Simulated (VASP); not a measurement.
# CrSi8Mo3 (P4/mmm) in VASP: single point with PBE

Aim: the single point of CrSi8Mo3 with PBE.

Everything below comes from runs of VASP 6.6.1. Logs are shortened: lines on timing, memory, paths and dates and some standing lists are left out, and cuts for length are marked.

### 1 The cell of the first run

Symmetry: P4/mmm, No. 123, tetragonal system. The conventional cell has a = 4.510 Å, b = 4.510 Å, c = 7.797 Å, α = 90.00°, β = 90.00°, γ = 90.00°. Within 3.4 Å of Cr (site symmetry 4/mmm) lie 10 Si at 2.57 to 2.58 Å and 4 Mo at 3.19 Å. Si (site symmetry 2mm) has 9 Si at 2.52 to 3.19 Å and 2 Cr at 2.58 Å and 3 Mo at 2.58 to 2.64 Å within 3.3 Å. Si (site symmetry 4mm) has 1 Cr at 2.57 Å and 9 Si at 2.61 to 3.19 Å and 4 Mo at 2.62 Å within 3.4 Å. Si (site symmetry 4mm) has 9 Si at 2.59 to 3.19 Å and 5 Mo at 2.60 to 2.61 Å within 3.4 Å. Mo (site symmetry mmm) has 10 Si at 2.60 to 2.64 Å and 4 Mo at 3.19 Å within 3.4 Å. Mo (site symmetry 4/mmm) has 10 Si at 2.58 to 2.61 Å and 4 Cr at 3.19 Å within 3.4 Å.

### 2 Single point, PBE

Input file INCAR:

```
PREC = Accurate
ENCUT = 520
EDIFF = 1E-6
ISMEAR = 0
SIGMA = 0.1
LREAL = F
LASPH = T
NELM = 60
ALGO = Normal
ISIF = 2
LWAVE = F
LCHARG = F
GGA = PE
NBANDS = 55
```

Input file KPOINTS:

```
Automatic mesh
0
Gamma
  8 8 6
```

Input file POSCAR:

```
CrSi8Mo3
1.0
    4.5096725438      0.0000000000      0.0000000000
    0.0000000000      4.5096725438      0.0000000000
    0.0000000000      0.0000000000      7.7968969899
Cr Si Mo
1 8 3
Direct
    0.0000000000      0.0000000000      0.5000000000
    0.0000000000      0.5000000000      0.6615475082
    0.0000000000      0.0000000000      0.1702969976
    0.5000000000      0.5000000000      0.1657772643
    0.5000000000      0.0000000000      0.6615475082
    0.0000000000      0.5000000000      0.3384524918
    0.0000000000      0.0000000000      0.8297030024
    0.5000000000      0.5000000000      0.8342227357
    0.5000000000      0.0000000000      0.3384524918
    0.0000000000      0.5000000000      0.0000000000
    0.5000000000      0.5000000000      0.5000000000
    0.5000000000      0.0000000000      0.0000000000
```

Potentials or basis: VASP PAW PBE potentials, release 64 (Cr_pv, Si, Mo_sv).

Run with:

```sh
$ cat potpaw_PBE.64/Cr_pv/POTCAR potpaw_PBE.64/Si/POTCAR potpaw_PBE.64/Mo_sv/POTCAR > POTCAR
$ mpirun -np 1 vasp_std > vasp.out
```

OUTCAR:

```text
PREC = Accurate
   ENCUT = 520
   EDIFF = 1E-6
   ISMEAR = 0
   LREAL = F
   LASPH = T
   NELM = 60
   ISIF = 2
   GGA = PE

 ion  position               nearest neighbor table
   1  0.000  0.000  0.500-   3 2.57   7 2.57   5 2.58   6 2.58   2 2.58   9 2.58   2 2.58   6 2.58
                             5 2.58   9 2.58  11 3.19  11 3.19  11 3.19  11 3.19
   2  0.000  0.500  0.662-   6 2.52   1 2.58  11 2.58   1 2.58  11 2.58   7 2.61   7 2.61   8 2.63
                             8 2.63  10 2.64
   3  0.000  0.000  0.170-   1 2.57   6 2.61   9 2.61   6 2.61   9 2.61  10 2.62  10 2.62  12 2.62
                            12 2.62   7 2.66
   4  0.500  0.500  0.166-   8 2.59  10 2.60  12 2.60  12 2.60  10 2.60  11 2.61   9 2.63   9 2.63
                             6 2.63   6 2.63
   5  0.500  0.000  0.662-   9 2.52   1 2.58  11 2.58  11 2.58   1 2.58   7 2.61   7 2.61   8 2.63
                             8 2.63  12 2.64
   6  0.000  0.500  0.338-   2 2.52   1 2.58  11 2.58   1 2.58  11 2.58   3 2.61   3 2.61   4 2.63
                             4 2.63  10 2.64
   7  0.000  0.000  0.830-   1 2.57   2 2.61   5 2.61   2 2.61   5 2.61  10 2.62  10 2.62  12 2.62
                            12 2.62   3 2.66
   8  0.500  0.500  0.834-   4 2.59  10 2.60  12 2.60  12 2.60  10 2.60  11 2.61   5 2.63   5 2.63
                             2 2.63   2 2.63
   9  0.500  0.000  0.338-   5 2.52   1 2.58  11 2.58  11 2.58   1 2.58   3 2.61   3 2.61   4 2.63
                             4 2.63  12 2.64
  10  0.000  0.500  0.000-   4 2.60   8 2.60   4 2.60   8 2.60   3 2.62   7 2.62   7 2.62   3 2.62
                             2 2.64   6 2.64  12 3.19  12 3.19  12 3.19  12 3.19
  11  0.500  0.500  0.500-   2 2.58   5 2.58   6 2.58   9 2.58   5 2.58   9 2.58   2 2.58   6 2.58
                             8 2.61   4 2.61   1 3.19   1 3.19   1 3.19   1 3.19
  12  0.500  0.000  0.000-   4 2.60   8 2.60   4 2.60   8 2.60   7 2.62   3 2.62   3 2.62   7 2.62
                             5 2.64   9 2.64  10 3.19  10 3.19  10 3.19  10 3.19

  LATTYP: Found a simple tetragonal cell.
 ALAT       =     4.5096725438
 C/A-ratio  =     1.7289275250

  Lattice vectors:

 A1 = (   4.5096725438,   0.0000000000,   0.0000000000)
 A2 = (   0.0000000000,   4.5096725438,   0.0000000000)
 A3 = (   0.0000000000,   0.0000000000,   7.7968969899)

Analysis of symmetry for initial positions (statically):
=====================================================================
 Subroutine PRICEL returns:
 Original cell was already a primitive cell.

 Routine SETGRP: Setting up the symmetry group for a
 simple tetragonal supercell.

 Subroutine GETGRP returns: Found 16 space group operations
 (whereof 16 operations were pure point group operations)
 out of a pool of 16 trial point group operations.

The static configuration has the point symmetry D_4h.

Analysis of symmetry for dynamics (positions and initial velocities):
=====================================================================
 Subroutine PRICEL returns:
 Original cell was already a primitive cell.

 Routine SETGRP: Setting up the symmetry group for a
 simple tetragonal supercell.

 Subroutine GETGRP returns: Found 16 space group operations
 (whereof 16 operations were pure point group operations)
 out of a pool of 16 trial point group operations.

The dynamic configuration has the point symmetry D_4h.

 Subroutine INISYM returns: Found 16 space group operations
 (whereof 16 operations are pure point group operations),
 and found     1 'primitive' translations

----------------------------------------------------------------------------------------

                                     Primitive cell

  volume of cell :     158.5666

  direct lattice vectors                    reciprocal lattice vectors
     4.509672544  0.000000000  0.000000000     0.221745590  0.000000000  0.000000000
     0.000000000  4.509672544  0.000000000     0.000000000  0.221745590  0.000000000
     0.000000000  0.000000000  7.796896990     0.000000000  0.000000000  0.128256151

  length of vectors
     4.509672544  4.509672544  7.796896990     0.221745590  0.221745590  0.128256151

  position of ions in fractional coordinates (direct lattice)
     0.000000000  0.000000000  0.500000000
     0.000000000  0.500000000  0.661547508
     0.000000000  0.000000000  0.170296998
[... 26 lines left out ...]

 KPOINTS: Automatic mesh

Automatic generation of k-mesh.
 Grid dimensions read from file:
 generate k-points for:    8    8    6

 Generating k-lattice:

  Cartesian coordinates                     Fractional coordinates (reciprocal lattice)
     0.027718199  0.000000000  0.000000000     0.125000000  0.000000000  0.000000000
     0.000000000  0.027718199  0.000000000     0.000000000  0.125000000  0.000000000
     0.000000000  0.000000000  0.021376025     0.000000000  0.000000000  0.166666667

  Length of vectors
     0.027718199  0.027718199  0.021376025

  Shift w.r.t. Gamma in fractional coordinates (k-lattice)
     0.000000000  0.000000000  0.000000000

 Subroutine IBZKPT returns following result:
 ===========================================

 Found     60 irreducible k-points:

 Following reciprocal coordinates:
            Coordinates               Weight
  0.000000  0.000000  0.000000      1.000000
  0.125000  0.000000  0.000000      4.000000
  0.250000  0.000000  0.000000      4.000000
  0.375000  0.000000  0.000000      4.000000
  0.500000  0.000000  0.000000      2.000000
  0.125000  0.125000  0.000000      4.000000
[... 16 lines left out ...]
  0.375000  0.125000  0.166667     16.000000
  0.500000  0.125000  0.166667      8.000000
 [... further k-points ...]
   k-points           NKPTS =     60   k-points in BZ     NKDIM =     60   number of bands    NBANDS=     55
   number of dos      NEDOS =    301   number of ions     NIONS =     12
   total plane-waves  NPLWV =  77760
   dimension x,y,z NGX =    36 NGY =   36 NGZ =   60
   dimension x,y,z NGXF=    72 NGYF=   72 NGZF=  120
   ions per type =               1   8   3
   NGX,Y,Z   is equivalent  to a cutoff of  13.27, 13.27, 12.79 a.u.
   NGXF,Y,Z  is equivalent  to a cutoff of  26.54, 26.54, 25.59 a.u.
 SYSTEM =  unknown system
   PREC   = accura    normal or accurate (medium, high low for compatibility)
   ISTART =      0    job   : 0-new  1-cont  2-samecut
   ICHARG =      2    charge: 1-file 2-atom 10-const
   ISPIN  =      1    spin polarized calculation?
   LNONCOLLINEAR =      F non collinear calculations
   LSORBIT =      F    spin-orbit coupling
   LASPH  =      T    aspherical Exc in radial PAW
   ENCUT  =  520.0 eV  38.22 Ry    6.18 a.u.   8.39  8.39 14.50*2*pi/ulx,y,z
   NELM   =     60;   NELMIN=  2; NELMDL= -5     # of ELM steps
   EDIFF  = 0.1E-05   stopping-criterion for ELM
   LREAL  =      F    real-space projection
   EDIFFG = 0.1E-04   stopping-criterion for IOM
   NSW    =      0    number of steps for IOM
   IBRION =     -1    ionic relax: 0-MD 1-quasi-New 2-CG
   NFREE  =      0    steps in history (QN), initial steepest desc. (CG)
   ISIF   =      2    stress and relaxation
   ISYM   =      2    0-nonsym 1-usesym 2-fastsym
   POTIM  = 0.5000    time-step for ionic-motion
   TEBEG  =    0.0;   TEEND  =   0.0 temperature during run
   PSTRESS=    0.0 pullay stress
   NELECT =      86.0000    total number of electrons
   NUPDOWN=      -1.0000    fix difference up-down
   EMIN   =  10.00;   EMAX   =-10.00  energy-range for DOS
   EFERMI =   0.00;   METHOD = LEGACY
   ISMEAR =     0;   SIGMA  =   0.10  broadening in eV -4-tet -1-fermi 0-gaus
   EFERMI_NEDOS =   21; number of points for ismear=-14 and -15
   IALGO  =     38    algorithm
   IMIX   =      4    mixing-type and parameters
     AMIX     =   0.40;   BMIX     =  1.00
     AMIX_MAG =   1.60;   BMIX_MAG =  1.00
  volume/ion in A,a.u.               =      13.21        89.17
  Fermi-wavevector in a.u.,A,eV,Ry     =   1.335069  2.522915 24.251150  1.782409
  Thomas-Fermi vector in A             =   2.463802
   LORBIT       =      0    0 simple, 1 ext, 2 COOP (PROOUT), +10 PAW based schemes
   GGA     = PE    functional components
   LHFCALC =     F    Hartree Fock is set to
   AEXX    =    0.0000 exact exchange contribution
   IVDW    =     0    specifies the selected vdW correction
   LEPSILON=     F    determine dielectric tensor
   LRPA    =     F    only Hartree local field effects (RPA)
 non-spin polarized calculation
 Gauss-broadening in eV      SIGMA  =   0.10
  energy-cutoff  :      520.00
  volume of cell :      158.57
 maximum number of plane-waves:      4294
 NGX is ok and might be reduce to    36
   NGX = 17   NGY = 17   NGZ = 29

 number of electron      86.0000015 magnetization

 Free energy of the ion-electron system (eV)
  ---------------------------------------------------
  ext. energy  EPLUGINS =         0.00000000
  ---------------------------------------------------
  free energy    TOTEN  =       -91.05174782 eV

  energy without entropy =      -91.04685138  energy(sigma->0) =      -91.04929960

 E-fermi :  11.9702     XC(G=0): -12.3724

 val. band max:       11.9630316816   @ k =   0.2500   0.1250   0.0000
 cond. band min:      11.9712248835   @ k =   0.3750   0.0000   0.0000
 fundamental gap:      0.0081932019
 Fermi energy:        11.9701744164

 k-point     1 :       0.0000    0.0000    0.0000
  band No.  band energies     occupation
      1     -48.7186      2.00000
      2     -48.7029      2.00000
      3     -48.6809      2.00000
      4     -31.0038      2.00000
      5     -31.0038      2.00000
      6     -30.8947      2.00000
[... 1381 lines left out ...]
     54      15.1973      0.00000
     55      15.5647      0.00000

 [... further k-points ...]
[... 5 lines left out ...]
  --------------------------------------------------------------------------------------
  -------------------------------------------------------------------------------------
  Total        0.1683784      0.1683784      0.1272934      0.0000000     -0.0000000      0.0000000
  in kB        1.7013165      1.7013165      1.2861890      0.0000000     -0.0000000      0.0000000
  external PRESSURE =       1.5629407 kB  Pullay stress =       0.0000000 kB

 VOLUME and BASIS-vectors are now :
 -----------------------------------------------------------------------------
  energy-cutoff  :      520.00
  volume of cell :      158.57
      direct lattice vectors                 reciprocal lattice vectors
     4.509672544  0.000000000  0.000000000     0.221745590  0.000000000  0.000000000
     0.000000000  4.509672544  0.000000000     0.000000000  0.221745590  0.000000000
     0.000000000  0.000000000  7.796896990     0.000000000  0.000000000  0.128256151

 POSITION                                       TOTAL-FORCE (eV/Angst)
 -----------------------------------------------------------------------------------
      0.00000      0.00000      3.89845         0.000000      0.000000     -0.000000
      0.00000      2.25484      5.15802         0.000000      0.000000     -0.001045
      0.00000      0.00000      1.32779         0.000000      0.000000      0.009058
      2.25484      2.25484      1.29255         0.000000     -0.000000      0.004091
      2.25484      0.00000      5.15802         0.000000     -0.000000     -0.001045
      0.00000      2.25484      2.63888        -0.000000      0.000000      0.001045
      0.00000      0.00000      6.46911         0.000000      0.000000     -0.009058
      2.25484      2.25484      6.50435        -0.000000     -0.000000     -0.004091
      2.25484      0.00000      2.63888        -0.000000      0.000000      0.001045
      0.00000      2.25484      0.00000         0.000000      0.000000     -0.000000
      2.25484      2.25484      3.89845         0.000000      0.000000     -0.000000
      2.25484      0.00000      0.00000         0.000000      0.000000     -0.000000
 -----------------------------------------------------------------------------------
    total drift:                                0.000000      0.000000     -0.000000

  FREE ENERGIE OF THE ION-ELECTRON SYSTEM (eV)
  ---------------------------------------------------
  free  energy   TOTEN  =       -91.0517478216 eV

  energy  without entropy=      -91.0468513833  energy(sigma->0) =      -91.04929960
```

Wall time 8.5 min (1 thread of Intel Xeon Platinum 8259CL at 2.50GHz (Skylake/Cascade Lake), shared host); peak memory 0.55 GiB.

Results:

```
Free energy            : -91.0517 eV
Pressure               : 0.2 GPa
Largest force          : 0.009 eV/Å
Band gap on the k mesh : zero (bands 43 and 44 overlap by 0.77 eV)
```

Forces in eV/Å, atoms in the order of the input:
```
Cr   0.000  0.000  0.000
Si   0.000  0.000 -0.001
Si   0.000  0.000  0.009
Si   0.000  0.000  0.004
Si   0.000  0.000 -0.001
Si   0.000  0.000  0.001
Si   0.000  0.000 -0.009
Si   0.000  0.000 -0.004
Si   0.000  0.000  0.001
Mo   0.000  0.000  0.000
Mo   0.000  0.000  0.000
Mo   0.000  0.000  0.000
```

Levels at points of the mesh, in eV from the Fermi level:
```csv
k point,band 40,band 41,band 42,band 43,band 44,band 45,band 46,band 47
"(0.00, 0.00, 0.00)",-0.49,-0.49,-0.42,-0.42,0.11,0.54,1.39,1.77
"(0.50, 0.00, 0.00)",-1.55,-1.50,-0.81,-0.66,0.20,0.41,1.17,1.84
"(0.50, 0.50, 0.00)",-0.65,-0.60,-0.59,-0.59,1.14,1.28,1.96,1.96
"(0.00, 0.00, 0.50)",-1.59,-1.59,0.12,0.20,0.53,0.58,1.39,1.52
"(0.50, 0.00, 0.50)",-1.90,-1.88,-1.87,-1.63,1.04,1.20,1.47,1.51
"(0.50, 0.50, 0.50)",-0.47,-0.45,-0.45,-0.42,1.20,1.67,2.31,2.31
```

Caveat: the run has no spin polarisation.
